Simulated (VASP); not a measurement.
# AgO in VASP: a series of runs, part 2 of 2

VASP 6.6.1. Earlier steps stand in the parts before.

## Step 5: Single point, PBEsol (shear of c along a, cell held: +3.0 %, then relaxed in part)

The input, INCAR:

```
SYSTEM = AgO
  ALGO = Normal
  EDIFF = 1E-6
  ENCUT = 520
  GGA = PS
  ISIF = 2
  ISMEAR = 0
  LASPH = .True.
  LCHARG = .False.
  LREAL = .False.
  LWAVE = .False.
  NBANDS = 25
  NELM = 60
  PREC = Accurate
  SIGMA = 0.1
```

The input, KPOINTS:

```
k-points
0
Gamma
  12 12 8
  0 0 0
```

The input, POSCAR:

```
AgO
1.0
    2.4746679463      2.4746679463      0.0000000000
   -2.4746679463      2.4746679463      0.0000000000
    0.1049912692      0.1049912692      4.9493358926
Ag O
2 2
Direct
    0.0083972662      0.0000000000     -0.0002568414
    0.5083972662      0.5000000000      0.4997431586
    0.4916027338      0.0000000000      0.2502568414
   -0.0083972662      0.5000000000      0.7502568414
```

Potentials or basis: VASP PAW PBE potentials, release 64 (Ag, O).

Run with:

```console
> cat potpaw_PBE.64/Ag/POTCAR potpaw_PBE.64/O/POTCAR > POTCAR
> mpirun -np 1 vasp_std > vasp.out
```

OUTCAR:

```text
SYSTEM = AgO
   EDIFF = 1E-6
   ENCUT = 520
   GGA = PS
   ISIF = 2
   ISMEAR = 0
   LASPH = .True.
   LREAL = .False.
   NELM = 60
   PREC = Accurate

 ion  position               nearest neighbor table
   1  0.008  0.000  1.000-   3 2.13   4 2.14   4 2.14   3 2.16   2 3.46   2 3.46   2 3.46   2 3.46
                             2 3.54   2 3.54   2 3.54   2 3.54
   2  0.508  0.500  0.500-   4 2.13   3 2.14   3 2.14   4 2.16   1 3.46   1 3.46   1 3.46   1 3.46
                             1 3.54   1 3.54   1 3.54   1 3.54
   3  0.492  0.000  0.250-   1 2.13   2 2.14   2 2.14   1 2.16
   4  0.992  0.500  0.750-   2 2.13   1 2.14   1 2.14   2 2.16

  LATTYP: Found a simple monoclinic cell.
 ALAT       =     3.4997089720
 B/A-ratio  =     1.0000000000
 C/A-ratio  =     1.4148498154
 COS(beta)  =    -0.0299865091

  Lattice vectors:

 A1 = (   2.4746679463,   2.4746679463,   0.0000000000)
 A2 = (   2.4746679463,  -2.4746679463,   0.0000000000)
 A3 = (  -0.1049912692,  -0.1049912692,  -4.9493358926)

Analysis of symmetry for initial positions (statically):
=====================================================================
 Subroutine PRICEL returns following result:

  LATTYP: Found a base centered monoclinic cell.
 ALAT       =     5.9771783381
 B/A-ratio  =     0.5855118877
 C/A-ratio  =     0.5855118877
 COS(beta)  =    -0.5606707221

  Lattice vectors:

 A1 = (  -2.4221723117,   0.0524956346,   2.4746679463)
 A2 = (   0.0524956346,  -2.4221723117,   2.4746679463)
 A3 = (   2.4746679463,   2.4746679463,   0.0000000000)

   2 primitive cells build up your supercell.

 Routine SETGRP: Setting up the symmetry group for a
 simple monoclinic supercell.

 Subroutine GETGRP returns: Found  2 space group operations
 (whereof  2 operations were pure point group operations)
 out of a pool of  4 trial point group operations.
[... 143 lines left out ...]
   ISMEAR =     0;   SIGMA  =   0.10  broadening in eV -4-tet -1-fermi 0-gaus
   EFERMI_NEDOS =   21; number of points for ismear=-14 and -15
   IALGO  =     38    algorithm
   IMIX   =      4    mixing-type and parameters
     AMIX     =   0.40;   BMIX     =  1.00
     AMIX_MAG =   1.60;   BMIX_MAG =  1.00
  volume/ion in A,a.u.               =      15.15       102.27
  Fermi-wavevector in a.u.,A,eV,Ry     =   1.350095  2.551309 24.800094  1.822755
  Thomas-Fermi vector in A             =   2.477627
   LORBIT       =      0    0 simple, 1 ext, 2 COOP (PROOUT), +10 PAW based schemes
   GGA     = PS    functional components
   LHFCALC =     F    Hartree Fock is set to
   AEXX    =    0.0000 exact exchange contribution
   IVDW    =     0    specifies the selected vdW correction
   LEPSILON=     F    determine dielectric tensor
   LRPA    =     F    only Hartree local field effects (RPA)
 non-spin polarized calculation
 Gauss-broadening in eV      SIGMA  =   0.10
  energy-cutoff  :      520.00
  volume of cell :       60.62
 maximum number of plane-waves:      1658
 NGX is ok and might be reduce to    28
   NGX = 13   NGY = 13   NGZ = 19

 number of electron      33.9999999 magnetization

 Free energy of the ion-electron system (eV)
  ---------------------------------------------------
  ext. energy  EPLUGINS =         0.00000000
  ---------------------------------------------------
  free energy    TOTEN  =       -16.16844854 eV

  energy without entropy =      -16.14551351  energy(sigma->0) =      -16.15698102

 E-fermi :   3.7638     XC(G=0): -10.8292

 val. band max:        3.7624087596   @ k =   0.3333   0.0000   0.1250
 cond. band min:       3.7686635280   @ k =   0.4167   0.0000   0.3750
 fundamental gap:      0.0062547684
 Fermi energy:         3.7638160089

 k-point     1 :       0.0000    0.0000    0.0000
  band No.  band energies     occupation
      1     -14.0202      2.00000
      2     -13.6180      2.00000
      3      -1.8803      2.00000
      4      -1.7871      2.00000
      5      -1.6834      2.00000
      6      -1.5589      2.00000
[... 661 lines left out ...]
     24      15.2254      0.00000
     25      16.4160      0.00000

 [... further k-points ...]

------------------------ aborting loop because EDIFF is reached ----------------------------------------

  FORCE on cell =-STRESS in cart. coord.  units (eV):
  Direction    XX          YY          ZZ          XY          YZ          ZX
  --------------------------------------------------------------------------------------
  -------------------------------------------------------------------------------------
  Total       -0.0738410     -0.0738410     -0.0796737      0.0306209      0.0171431      0.0171431
  in kB       -1.9516283     -1.9516283     -2.1057882      0.8093159      0.4530955      0.4530956
  external PRESSURE =      -2.0030149 kB  Pullay stress =       0.0000000 kB

 VOLUME and BASIS-vectors are now :
 -----------------------------------------------------------------------------
  energy-cutoff  :      520.00
  volume of cell :       60.62
      direct lattice vectors                 reciprocal lattice vectors
     2.474667946  2.474667946  0.000000000     0.202047309  0.202047309 -0.008572141
    -2.474667946  2.474667946  0.000000000    -0.202047309  0.202047309  0.000000000
     0.104991269  0.104991269  4.949335893     0.000000000  0.000000000  0.202047309

 POSITION                                       TOTAL-FORCE (eV/Angst)
 -----------------------------------------------------------------------------------
      0.12574      0.12574      4.94806         0.002873      0.002873      0.001221
      0.07325      2.54792      2.47340         0.002873      0.002873      0.001221
      1.24283      1.24283      1.23861        -0.002873     -0.002873     -0.001221
      1.29532      3.76999      3.71327        -0.002873     -0.002873     -0.001221
 -----------------------------------------------------------------------------------
    total drift:                               -0.000221     -0.000221     -0.000353

  FREE ENERGIE OF THE ION-ELECTRON SYSTEM (eV)
  ---------------------------------------------------
  free  energy   TOTEN  =       -16.1684485368 eV

  energy  without entropy=      -16.1455135060  energy(sigma->0) =      -16.15698102
```

OSZICAR:

```text
N       E                     dE             d eps       ncg     rms          rms(c)
DAV:   1     0.228629180162E+03    0.22863E+03   -0.17695E+04 17596   0.131E+03
DAV:   2    -0.861865862835E+01   -0.23725E+03   -0.22412E+03 19599   0.315E+02
DAV:   3    -0.199929430045E+02   -0.11374E+02   -0.11202E+02 19895   0.720E+01
DAV:   4    -0.200684749605E+02   -0.75532E-01   -0.75495E-01 19800   0.628E+00
DAV:   5    -0.200689915536E+02   -0.51659E-03   -0.51657E-03 20414   0.519E-01    0.179E+01
DAV:   6    -0.170674157985E+02    0.30016E+01   -0.14590E+01 20266   0.471E+01    0.159E+01
DAV:   7    -0.161861563268E+02    0.88126E+00   -0.26246E+00 18221   0.210E+01    0.870E+00
DAV:   8    -0.162214823992E+02   -0.35326E-01   -0.12086E+00 18018   0.728E+00    0.189E+00
DAV:   9    -0.161746731265E+02    0.46809E-01   -0.45999E-02 18556   0.229E+00    0.804E-01
DAV:  10    -0.161685561226E+02    0.61170E-02   -0.38056E-02 18147   0.137E+00    0.181E-01
DAV:  11    -0.161685421315E+02    0.13991E-04   -0.30427E-04 20260   0.125E-01    0.165E-01
DAV:  12    -0.161687624366E+02   -0.22031E-03   -0.73001E-04 18110   0.272E-01    0.158E-01
DAV:  13    -0.161684524630E+02    0.30997E-03   -0.62438E-04 17887   0.329E-01    0.622E-02
DAV:  14    -0.161684518617E+02    0.60125E-06   -0.42150E-05 20312   0.442E-02    0.436E-02
DAV:  15    -0.161684487042E+02    0.31575E-05   -0.70672E-06 18614   0.259E-02    0.140E-02
DAV:  16    -0.161684485368E+02    0.16740E-06   -0.41217E-06 15860   0.233E-02
   1 F= -.16168449E+02 E0= -.16156981E+02  d E =-.229350E-01
```

stdout:

```text
POSCAR found type information on POSCAR AgO
 POSCAR found :  2 types and       4 ions
 scaLAPACK will be used
 -----------------------------------------------------------------------------
|                                                                             |
|                                                                             |
|     You enforced a specific xc type in the INCAR file but a different       |
|     I HOPE YOU KNOW WHAT YOU ARE DOING!                                     |
|                                                                             |
 -----------------------------------------------------------------------------

 LDA part: xc-table for (Slater+PW92), standard interpolation
 POSCAR, INCAR and KPOINTS ok, starting setup
 FFT: planning ... GRIDC
 FFT: planning ... GRID_SOFT
 FFT: planning ... GRID
 WAVECAR not read
 entering main loop
```

It took 3.3 min on 1 thread of AMD EPYC 9R45 (Zen 5), shared host; peak memory 0.47 GiB.

Results:

* Free energy: -16.1684 eV
* Pressure: -0.2 GPa
* Largest force: 0.004 eV/Å
* Band gap on the k mesh: zero (band 17 reaches 4.52 eV, above the bottom of band 18 at 2.48 eV)

Forces on the atoms (eV/Å):
```
Ag   0.003  0.003  0.001
Ag   0.003  0.003  0.001
O   -0.003 -0.003 -0.001
O   -0.003 -0.003 -0.001
```

Levels at points of the mesh, in eV from the Fermi level:
```csv
k point,band 14,band 15,band 16,band 17,band 18,band 19,band 20,band 21
"(0.00, 0.00, 0.00)",-1.29,-1.27,0.28,0.75,0.82,0.88,5.89,8.59
"(0.50, 0.00, 0.00)",-1.68,-1.02,-1.02,0.11,0.11,4.99,4.99,9.45
"(0.00, 0.50, 0.00)",-1.69,-1.02,-1.02,0.12,0.12,4.99,4.99,9.49
"(0.50, 0.50, 0.00)",-1.73,-1.29,-1.29,-1.28,-1.28,5.89,5.89,8.59
"(0.00, 0.00, 0.50)",-0.47,-0.07,-0.07,-0.04,-0.04,2.94,2.94,11.25
"(0.50, 0.00, 0.50)",-2.60,-0.16,-0.07,0.02,0.11,5.30,5.30,6.66
"(0.00, 0.50, 0.50)",-2.64,-0.11,-0.11,0.05,0.05,5.30,5.30,6.76
"(0.50, 0.50, 0.50)",-2.28,-2.26,-2.26,-0.62,-0.62,7.48,7.48,8.62
```

Caveat: the cell differs from its parent crystal (shear of c along a, cell held: +3.0 %, then relaxed in part); the PAW data sets were made with another functional, which shifts forces and pressure a little.

## Step 6: Single point, PBEsol (shear of c along a, cell held: +4.5 %, then relaxed in part)

The input, INCAR:

```
ALGO = Normal
EDIFF = 1E-6
ENCUT = 520
GGA = PS
ISIF = 2
ISMEAR = 0
LASPH = True
LCHARG = False
LREAL = False
LWAVE = False
NBANDS = 25
NELM = 60
PREC = Accurate
SIGMA = 0.1
```

The input, KPOINTS:

```
k-points
0
Gamma
  12 12 8
```

The input, POSCAR:

```
AgO
1.0
    2.4746679463      2.4746679463      0.0000000000
   -2.4746679463      2.4746679463      0.0000000000
    0.1574869037      0.1574869037      4.9493358926
Ag O
2 2
Direct
    0.0119232514      0.0000000000     -0.0001391418
    0.5119232514      0.5000000000      0.4998608582
    0.4880767486      0.0000000000      0.2501391418
   -0.0119232514      0.5000000000      0.7501391418
```

Potentials or basis: VASP PAW PBE potentials, release 64 (Ag, O).

Run with:

```console
> cat potpaw_PBE.64/Ag/POTCAR potpaw_PBE.64/O/POTCAR > POTCAR
> mpirun -np 1 vasp_std > vasp.out
```

Run time: 3.2 min. Hardware: 1 thread of AMD EPYC 9R45 (Zen 5), shared host; peak memory 0.48 GiB.

Results (log left out):

```yaml
Free_energy: -16.1688 eV
Pressure: -0.4 GPa
Band_gap_on_the_k_mesh: zero (band 17 reaches 4.52 eV, above the bottom of band 18 at 2.49 eV)
```

Stress tensor (GPa, compression positive):
```
-0.37  0.21  0.00
 0.21 -0.37  0.00
 0.00  0.00 -0.39
```

Levels at points of the mesh, in eV from the Fermi level:
| k point | band 15 | band 16 | band 17 | band 18 | band 19 | band 20 |
| --- | --- | --- | --- | --- | --- | --- |
| (0.00, 0.00, 0.00) | -1.24 | 0.27 | 0.72 | 0.81 | 0.90 | 5.87 |
| (0.50, 0.00, 0.00) | -1.03 | -1.03 | 0.10 | 0.10 | 4.99 | 4.99 |
| (0.00, 0.50, 0.00) | -1.02 | -1.02 | 0.12 | 0.12 | 4.98 | 4.98 |
| (0.50, 0.50, 0.00) | -1.29 | -1.29 | -1.28 | -1.28 | 5.87 | 5.87 |
| (0.00, 0.00, 0.50) | -0.08 | -0.08 | -0.01 | -0.01 | 2.94 | 2.94 |
| (0.50, 0.00, 0.50) | -0.23 | -0.09 | 0.01 | 0.15 | 5.31 | 5.31 |
| (0.00, 0.50, 0.50) | -0.15 | -0.15 | 0.08 | 0.08 | 5.30 | 5.30 |
| (0.50, 0.50, 0.50) | -2.24 | -2.24 | -0.63 | -0.63 | 7.45 | 7.45 |

Caveat: the cell differs from its parent crystal (shear of c along a, cell held: +4.5 %, then relaxed in part); the PAW data sets were made with another functional, which shifts forces and pressure a little.

## Step 7: The runs side by side

```tsv
cell	k mesh	gap on the mesh (eV)	pressure (GPa)
a = 3.398 Å, angles 60.0°, 2 atoms	16 × 16 × 16	none	11.8
a = 3.419 Å, angles 60.0°, 2 atoms	16 × 16 × 16	none	8.9
a = 3.500, b = 3.500, c = 4.950 Å, angles 90.0, 89.1, 90.0°, 4 atoms	12 × 12 × 8	none	-0.2
a = 3.500, b = 3.500, c = 4.952 Å, angles 90.0, 88.3, 90.0°, 4 atoms	12 × 12 × 8	none	-0.2
a = 3.500, b = 3.500, c = 4.954 Å, angles 90.0, 87.4, 90.0°, 4 atoms	12 × 12 × 8	none	-0.4
```

Alike in all rows: task single point; level PBEsol; potentials or basis VASP PAW PBE potentials, release 64 (Ag, O); no spin polarisation; cutoff (eV) 520; smearing gaussian 0.1 eV.

Caveats: the PAW data sets were made with another functional, which shifts forces and pressure a little; an odd number of electrons without spin polarisation forces a metal (some runs); a magnetic or distorted state may lie lower (some runs).

Absolute energies hang on the potentials; compare differences alone.
